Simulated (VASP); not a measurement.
Sc2GaS, 4 atoms in the cell. The structure is tetragonal, space group P-4m2 (No. 115). Conventional cell: a = 3.799 Å, b = 3.799 Å, c = 7.118 Å, α = 90.00°, β = 90.00°, γ = 90.00°. Within 3.3 Å of Sc (site symmetry 2mm) lie 2 S at 2.50 Å and 2 Ga at 2.71 Å. Ga (site symmetry -4m2) has 4 Sc at 2.71 Å within 3.6 Å. Within 3.3 Å of S (site symmetry -4m2) lie 4 Sc at 2.50 Å. The cell was generated, and may not be a known phase.

- Program: VASP 6.6.1
- Task: single point
- Functional: PBE
- Potentials or basis: VASP PAW PBE potentials, release 64 (Sc_sv, Ga_d, S)
- Cutoff: 520 eV
- k mesh: 4 × 4 × 4
- Occupations: gaussian, width 0.1 eV
- Spin: no spin polarisation
- Dipole correction: no
- Further INCAR settings: ALGO = Normal; EDIFF = 1e-07; NBANDS = 28

Potentials or basis: VASP PAW PBE potentials, release 64 (Sc_sv, Ga_d, S).

Command:

```console
$ cat potpaw_PBE.64/Sc_sv/POTCAR potpaw_PBE.64/Ga_d/POTCAR potpaw_PBE.64/S/POTCAR > POTCAR
$ mpirun -np 1 vasp_std > vasp.out
```

Hardware: 1 thread of AMD EPYC 9R45 96-Core Processor (Zen 5) (shared host).

Q: How long does it take, and how much memory?

A: Wall time 32 s on 1 thread of AMD EPYC 9R45 96-Core Processor (Zen 5) (shared host), peak memory 0.19 GiB. Counts: scf iterations 16, k points 18.
